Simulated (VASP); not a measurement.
Runs of VASP 6.6.1 on BaTe. The structure is that of space group Fm-3m (No. 225), or close to it. The cells are those of the table. 

```csv
spin,cell,k mesh,smearing,gap on the mesh (eV),pressure (GPa),moment (μB)
"non-collinear, zero start, SOC","a = 4.909 Å, angles 60.0°, 2 atoms",6 × 6 × 6,gaussian 0.01 eV,-,0.4,0.00
"non-collinear, zero start, SOC","a = 4.885 Å, angles 60.0°, 2 atoms",6 × 6 × 6,gaussian 0.01 eV,-,(a),0.00
off,"a = 4.909 Å, angles 60.0°, 2 atoms",10 × 10 × 10,fermi-dirac 0.05 eV,1.37,0.4,-
"non-collinear, zero start, SOC","a = 4.897, b = 4.897, c = 4.909 Å, angles 59.9, 59.9, 60.2°, 2 atoms",6 × 6 × 6,gaussian 0.01 eV,-,0.5,0.00
off,"a = 4.909 Å, angles 60.0°, 2 atoms",6 × 6 × 6,gaussian 0.01 eV,1.37,0.4,-
"non-collinear, zero start, SOC","a = 4.934 Å, angles 60.0°, 2 atoms",6 × 6 × 6,gaussian 0.01 eV,-,-0.1,0.00
```

Alike in all rows: task single point; level PBEsol; potentials or basis VASP PAW PBE potentials, release 64 (Ba_sv, Te); cutoff (eV) 520.

Task: Fill in the values left out.

Result: (a) 0.9.

Caveats: the PAW data sets were made with another functional, which shifts forces and pressure a little; spin-orbit coupling is left out, which moves the levels of the heavy elements (at least some runs).

A k mesh can miss the band edges, and rows without SOC leave out spin-orbit coupling on Ba, Te.

Wall-clock times with 2 atoms in the input: PBEsol single point (2 runs), 12 to 31 s each; PBEsol single point with spin-orbit coupling (4 runs), 42 to 77 s each. They ran on one MPI rank of Intel Xeon 6975P-C (Granite Rapids). Launch command of the longest: `mpirun -np 1 vasp_ncl > vasp.out`. Each time covers all that its run computed. The hosts were shared, so the times are rough.
